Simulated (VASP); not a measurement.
# CoCN (R3m) in VASP: notebook, part 2 of 3

VASP 6.6.1. Earlier steps stand in the parts before.

### 3 Single point, PBEsol, collinear spin, ferromagnetic start

File INCAR:

```
SYSTEM = CoCN
PREC     = Accurate       ! precision mode
ENCUT    = 600            ! plane-wave cutoff, eV
EDIFF    = 1E-6           ! SCF threshold, eV
ISMEAR   = -1             ! smearing method
SIGMA    = 0.05           ! smearing width, eV
LREAL    = .FALSE.        ! projectors in reciprocal space
LASPH    = .TRUE.         ! aspherical terms in the spheres
NELM     = 200            ! most SCF steps
ALGO     = Normal         ! electronic algorithm
ISIF     = 2              ! what is computed and relaxed
LWAVE    = .FALSE.        ! write WAVECAR
LCHARG   = .FALSE.        ! write CHGCAR
ISPIN    = 2              ! spin polarisation
MAGMOM   = 2 0 0          ! initial moments
LORBIT   = 11             ! projections on sites
LMAXMIX  = 4              ! l up to which the mixer works
GGA      = PS             ! functional
NBANDS   = 20             ! bands
GGA_COMPAT= .FALSE.
```

File KPOINTS:

```
regular mesh
0
G
  11 11 11
  0 0 0
```

File POSCAR:

```
CoCN
1.0
    1.4204375593      0.8200900072      3.6545042672
   -1.4204375593      0.8200900072      3.6545042672
    0.0000000000     -1.6401800144      3.6545042672
Co N C
1 1 1
Direct
    0.0025050000      0.0025050000      0.0025050000
    0.5618340000      0.5618340000      0.5618340000
    0.4448776700      0.4448776700      0.4448776700
```

Potentials or basis: VASP PAW PBE potentials, release 64 (Co, N, C).

Started as:

```
> cat potpaw_PBE.64/Co/POTCAR potpaw_PBE.64/N/POTCAR potpaw_PBE.64/C/POTCAR > POTCAR
> mpirun -np 1 vasp_std > vasp.out
```

OUTCAR:

```text
SYSTEM = CoCN
   PREC = Accurate
   ENCUT = 600
   EDIFF = 1E-6
   ISMEAR = -1
   LREAL = .FALSE.
   LASPH = .TRUE.
   NELM = 200
   ISIF = 2
   ISPIN = 2
   LORBIT = 11
   GGA = PS

 ion  position               nearest neighbor table
   1  0.003  0.003  0.003-   2 2.02   2 2.02   2 2.02   3 2.03   3 2.03   3 2.03
   2  0.562  0.562  0.562-   3 1.28   1 2.02   1 2.02   1 2.02
   3  0.445  0.445  0.445-   2 1.28   1 2.03   1 2.03   1 2.03

  LATTYP: Found a trigonal (rhomboedric) cell.
 ALAT       =     4.0056949358
 COS(alpha) =     0.7485112584

  Lattice vectors:

 A1 = (   1.4204375593,   0.8200900072,   3.6545042672)
 A2 = (  -1.4204375593,   0.8200900072,   3.6545042672)
 A3 = (   0.0000000000,  -1.6401800144,   3.6545042672)

Analysis of symmetry for initial positions (statically):
=====================================================================
 Subroutine PRICEL returns:
 Original cell was already a primitive cell.

 Routine SETGRP: Setting up the symmetry group for a
 trigonal (rhombohedral) supercell.

 Subroutine GETGRP returns: Found  6 space group operations
 (whereof  6 operations were pure point group operations)
 out of a pool of 12 trial point group operations.

The static configuration has the point symmetry C_3v.

Analysis of symmetry for dynamics (positions and initial velocities):
=====================================================================
 Subroutine PRICEL returns:
 Original cell was already a primitive cell.

 Routine SETGRP: Setting up the symmetry group for a
 trigonal (rhombohedral) supercell.

 Subroutine GETGRP returns: Found  6 space group operations
 (whereof  6 operations were pure point group operations)
 out of a pool of 12 trial point group operations.

The dynamic configuration has the point symmetry C_3v.

Analysis of structural, dynamic, and magnetic symmetry:
=====================================================================
 Subroutine PRICEL returns:
 Original cell was already a primitive cell.

 Routine SETGRP: Setting up the symmetry group for a
 trigonal (rhombohedral) supercell.

 Subroutine GETGRP returns: Found  6 space group operations
 (whereof  6 operations were pure point group operations)
 out of a pool of 12 trial point group operations.

The overall configuration has the point symmetry C_3v.

 Subroutine INISYM returns: Found  6 space group operations
 (whereof  6 operations are pure point group operations),
 and found     1 'primitive' translations

----------------------------------------------------------------------------------------

                                     Primitive cell

  volume of cell :      25.5425

  direct lattice vectors                    reciprocal lattice vectors
     1.420437559  0.820090007  3.654504267     0.352004209  0.203229725  0.091211642
    -1.420437559  0.820090007  3.654504267    -0.352004209  0.203229725  0.091211642
     0.000000000 -1.640180014  3.654504267     0.000000000 -0.406459450  0.091211642

  length of vectors
     4.005694936  4.005694936  4.005694936     0.416567939  0.416567939  0.416567939

  position of ions in fractional coordinates (direct lattice)
     0.002505000  0.002505000  0.002505000
     0.561834000  0.561834000  0.561834000
     0.444877670  0.444877670  0.444877670

[... 73 lines left out ...]
   LSORBIT =      F    spin-orbit coupling
   LASPH  =      T    aspherical Exc in radial PAW
   ENCUT  =  600.0 eV  44.10 Ry    6.64 a.u.   8.00  8.00  8.00*2*pi/ulx,y,z
   NELM   =    200;   NELMIN=  2; NELMDL= -5     # of ELM steps
   EDIFF  = 0.1E-05   stopping-criterion for ELM
   LREAL  =      F    real-space projection
   EDIFFG = 0.1E-04   stopping-criterion for IOM
   NSW    =      0    number of steps for IOM
   IBRION =     -1    ionic relax: 0-MD 1-quasi-New 2-CG
   NFREE  =      0    steps in history (QN), initial steepest desc. (CG)
   ISIF   =      2    stress and relaxation
   ISYM   =      2    0-nonsym 1-usesym 2-fastsym
   POTIM  = 0.5000    time-step for ionic-motion
   TEBEG  =    0.0;   TEEND  =   0.0 temperature during run
   PSTRESS=    0.0 pullay stress
   NELECT =      18.0000    total number of electrons
   NUPDOWN=      -1.0000    fix difference up-down
   EMIN   =  10.00;   EMAX   =-10.00  energy-range for DOS
   EFERMI =   0.00;   METHOD = LEGACY
   ISMEAR =    -1;   SIGMA  =   0.05  broadening in eV -4-tet -1-fermi 0-gaus
   EFERMI_NEDOS =   21; number of points for ismear=-14 and -15
   IALGO  =     38    algorithm
   IMIX   =      4    mixing-type and parameters
     AMIX     =   0.40;   BMIX     =  1.00
     AMIX_MAG =   1.60;   BMIX_MAG =  1.00
  volume/ion in A,a.u.               =       8.51        57.46
  Fermi-wavevector in a.u.,A,eV,Ry     =   1.456838  2.753024 28.876684  2.122376
  Thomas-Fermi vector in A             =   2.573709
   LORBIT       =     11    0 simple, 1 ext, 2 COOP (PROOUT), +10 PAW based schemes
   GGA     = PS    functional components
   LHFCALC =     F    Hartree Fock is set to
   AEXX    =    0.0000 exact exchange contribution
   IVDW    =     0    specifies the selected vdW correction
   LEPSILON=     F    determine dielectric tensor
   LRPA    =     F    only Hartree local field effects (RPA)
 spin polarized calculation
  energy-cutoff  :      600.00
  volume of cell :       25.54
 maximum number of plane-waves:       875
   NGX = 17   NGY = 17   NGZ = 17

 number of electron      17.9999998 magnetization      -0.0558223

 number of electron      17.9999998 magnetization       0.0013859

 Free energy of the ion-electron system (eV)
  ---------------------------------------------------
  ext. energy  EPLUGINS =         0.00000000
  ---------------------------------------------------
  free energy    TOTEN  =       -25.13131588 eV

  energy without entropy =      -25.12239498  energy(sigma->0) =      -25.12685543

 E-fermi :   7.6036     XC(G=0): -12.7402

 val. band max:        7.5929961884   @ k =   0.3636  -0.0000  -0.0000
 cond. band min:       7.6079005976   @ k =  -0.3636   0.4545   0.3636
 fundamental gap:      0.0149044092
 Fermi energy:         7.6036149572

 spin component 1

 k-point     1 :       0.0000    0.0000    0.0000
  band No.  band energies     occupation
      1     -11.5291      1.00000
      2      -1.3807      1.00000
      3      -0.7479      1.00000
      4       4.3269      1.00000
      5       4.3269      1.00000
      6       5.4970      1.00000
[... 541 lines left out ...]
     19      28.8251      0.00000
     20      30.1025      0.00000

 [... further k-points ...]

 spin component 2

 k-point     1 :       0.0000    0.0000    0.0000
  band No.  band energies     occupation
      1     -11.5291      1.00000
      2      -1.3805      1.00000
      3      -0.7481      1.00000
      4       4.3277      1.00000
      5       4.3277      1.00000
      6       5.4973      1.00000
[... 541 lines left out ...]
     19      28.8252      0.00000
     20      30.1024      0.00000

 [... further k-points ...]

------------------------ aborting loop because EDIFF is reached ----------------------------------------

  FORCE on cell =-STRESS in cart. coord.  units (eV):
  Direction    XX          YY          ZZ          XY          YZ          ZX
  --------------------------------------------------------------------------------------
  -------------------------------------------------------------------------------------
  Total       -2.6867219     -2.6867219     -3.9926192      0.0000000      0.0000000      0.0000000
  in kB     -168.5271617   -168.5271617   -250.4407978      0.0000000      0.0000000      0.0000000
  external PRESSURE =    -195.8317071 kB  Pullay stress =       0.0000000 kB

 VOLUME and BASIS-vectors are now :
 -----------------------------------------------------------------------------
  energy-cutoff  :      600.00
  volume of cell :       25.54
      direct lattice vectors                 reciprocal lattice vectors
     1.420437559  0.820090007  3.654504267     0.352004209  0.203229725  0.091211642
    -1.420437559  0.820090007  3.654504267    -0.352004209  0.203229725  0.091211642
     0.000000000 -1.640180014  3.654504267     0.000000000 -0.406459450  0.091211642

 POSITION                                       TOTAL-FORCE (eV/Angst)
 -----------------------------------------------------------------------------------
      0.00000      0.00000      0.02746         0.000000     -0.000000     -0.069260
      0.00000      0.00000      6.15967         0.000000     -0.000000     -0.437131
      0.00000      0.00000      4.87742         0.000000      0.000000      0.506391
 -----------------------------------------------------------------------------------
    total drift:                                0.000000     -0.000000      0.000364

  FREE ENERGIE OF THE ION-ELECTRON SYSTEM (eV)
  ---------------------------------------------------
  free  energy   TOTEN  =       -25.1313158818 eV

  energy  without entropy=      -25.1223949775  energy(sigma->0) =      -25.12685543

 total charge

# of ion       s       p       d       tot
------------------------------------------
    1        0.402   0.596   7.390   8.388
    2        1.245   2.538   0.000   3.783
    3        0.881   1.556   0.000   2.438
--------------------------------------------------
tot          2.529   4.690   7.390  14.609

 magnetization (x)

# of ion       s       p       d       tot
------------------------------------------
    1       -0.000  -0.000   0.001   0.001
    2       -0.000  -0.000   0.000  -0.000
    3       -0.000  -0.000   0.000  -0.000
--------------------------------------------------
tot         -0.000  -0.000   0.001   0.001
```

Run time: 6.9 min. Hardware: 1 thread of Oxide Virtual Turin-like, shared host; peak memory 0.28 GiB.

What came out:

```yaml
Free_energy: -25.1313 eV
Pressure: -19.6 GPa
Largest_force: 0.506 eV/Å
Band_gap_on_the_k_mesh: zero (filled and empty bands overlap)
Net_moment: 0.00 μB per cell
Valence_electrons_inside_the_program's_atomic_spheres: Co 8.39; N 3.78; C 2.44
```

Forces in eV/Å, atoms in the order of the input:
```
Co   0.000  0.000 -0.069
N    0.000  0.000 -0.437
C    0.000  0.000  0.506
```

Stress tensor (GPa, compression positive):
```
-16.85   0.00   0.00
  0.00 -16.85   0.00
  0.00   0.00 -25.04
```

Levels at points of the mesh, in eV from the Fermi level:
Spin up:
| k point | band 6 | band 7 | band 8 | band 9 | band 10 | band 11 | band 12 | band 13 |
| --- | --- | --- | --- | --- | --- | --- | --- | --- |
| (0.00, 0.00, 0.00) | -2.11 | -2.11 | -1.37 | -1.34 | -1.34 | 6.23 | 6.23 | 9.79 |
Spin down:
```csv
k point,band 6,band 7,band 8,band 9,band 10,band 11,band 12,band 13
"(0.00, 0.00, 0.00)",-2.11,-2.11,-1.37,-1.34,-1.34,6.23,6.23,9.79
```

Caveat: the stress differs along the axes, from -25 to -17 GPa; the moments typed at the start vanished in this run; the PAW data sets were made with another functional, which shifts forces and pressure a little. With open d or f shells a metallic result of PBEsol can be an artefact of self-interaction; +U or a hybrid may open a gap.

(Part 2 of 3 ends here.)
